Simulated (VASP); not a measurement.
Wanted: the native input for a VASP 6.6.1 run.

| Quantity | Value |
| --- | --- |
| Task | single point |
| Functional | HSE06 |
| Potentials or basis | VASP PAW PBE potentials, release 64 (B, As) |
| Cutoff | 420 eV |
| k mesh | 4 × 4 × 4 |
| Occupations | gaussian, width 0.01 eV |
| Spin | no spin polarisation |
| Dipole correction | no |
| Grid for exact exchange (PRECFOCK) | Normal |
| Further INCAR settings | ALGO = Normal; EDIFF = 1e-06; NBANDS = 11 |
| Share of exact exchange | 0.25 |
| Screening parameter | 0.2079 1/Å |

Crystal: BAs.

```
B As
1.0
     0.00000    2.38850    2.38850
     2.38850    0.00000    2.38850
     2.38850    2.38850    0.00000
B As
1 1
Direct
  0.00000 0.00000 0.00000
  0.25000 0.25000 0.25000
```

These files were run (other wordings do the same):

POSCAR

```
BAs
1.0
    0.0000000000      2.3885000000      2.3885000000
    2.3885000000      0.0000000000      2.3885000000
    2.3885000000      2.3885000000      0.0000000000
B As
1 1
Direct
    0.0000000000      0.0000000000      0.0000000000
    0.2500000000      0.2500000000      0.2500000000
```

INCAR.step1

```
SYSTEM = BAs
  PREC = Accurate
  ENCUT = 420
  EDIFF = 1E-5
  ISMEAR = 0
  SIGMA = 0.01
  LREAL = .False.
  LASPH = .True.
  NELM = 120
  ALGO = Normal
  ISIF = 2
  LWAVE = .True.
  LCHARG = .False.
  NBANDS = 11
  GGA = PE
  GGA_COMPAT = .False.
```

INCAR.step2

```
SYSTEM = BAs
  PREC = Accurate
  ENCUT = 420
  EDIFF = 1E-6
  ISMEAR = 0
  SIGMA = 0.01
  LREAL = .False.
  LASPH = .True.
  NELM = 120
  ALGO = Normal
  ISIF = 2
  LWAVE = .False.
  LCHARG = .False.
  GGA = PE
  LHFCALC = .True.
  HFSCREEN = 0.2079
  PRECFOCK = Normal
  NBANDS = 11
  ISTART = 1
  GGA_COMPAT = .False.
```

KPOINTS

```
Automatic mesh
0
Gamma
  4 4 4
  0 0 0
```

Potentials or basis: VASP PAW PBE potentials, release 64 (B, As).

Run with:

```sh
$ cat potpaw_PBE.64/B/POTCAR potpaw_PBE.64/As/POTCAR > POTCAR
$ cp INCAR.step1 INCAR
$ mpirun -np 1 vasp_std > vasp.out
$ cp INCAR.step2 INCAR
$ mpirun -np 1 vasp_std > vasp.out
```

It gave:

```
Pressure               : 0.0 GPa
Band gap on the k mesh : 2.11 eV (least direct gap 4.14 eV)
```

Caveat: the k points lie up to 0.57 Å⁻¹ apart; the PAW data sets were made with another functional, which shifts forces and pressure a little.

Run time: 110 s on 1 thread of Intel Xeon 8481C, with other jobs on the host, peak memory 0.24 GiB.
